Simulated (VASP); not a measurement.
Runs of VASP 6.6.1 on HfC. The structure is that of space group Fm-3m (No. 225), or close to it. The cells are those of the table. 

```csv
task,level,cell,gap on the mesh (eV),pressure (GPa),relaxed volume (Å³/atom)
single point,PBE+D4,"a = 3.273 Å, angles 60.0°, 2 atoms",none,-0.7,-
relaxation of cell and atoms,PBE+D4,"relaxed from a = 3.288 Å, angles 60.0°, 2 atoms",none,0.0,(b)
single point,RPBE,"a = 3.309 Å, angles 60.0°, 2 atoms",none,-0.9,-
relaxation of cell and atoms,RPBE,"relaxed from a = 3.288 Å, angles 60.0°, 2 atoms",none,0.0,12.76
relaxation of cell and atoms,revPBE+D3(BJ),"relaxed from a = 3.288 Å, angles 60.0°, 2 atoms",none,-0.1,(a)
```

Alike in all rows: potentials or basis VASP PAW PBE potentials, release 64 (Hf_pv, C); no spin polarisation; k mesh 11 × 11 × 11; cutoff (eV) 600; smearing methfessel-paxton 0.1 eV.

Estimate the missing entries.

(a) 12.23; (b) 12.36.

Caveats: spin-orbit coupling is left out, which moves the levels of the heavy elements; the PAW data sets were made with another functional, which shifts forces and pressure a little (at least some runs).

A k mesh can miss the band edges, and the runs leave out spin-orbit coupling on Hf.

A gap of «none» marks levels without a gap at the run's occupations.

Wall time of the runs with 2 atoms in the input: PBE+D4 single point, 21 s; RPBE single point, 21 s; RPBE cell relaxation, 71 s; revPBE+D3(BJ) cell relaxation, 77 s; PBE+D4 cell relaxation, 82 s. They ran on one MPI rank of Intel Xeon (Emerald Rapids) or Intel Xeon 8481C. Each time covers all that its run computed. The hosts were shared with other jobs, which can slow a run.
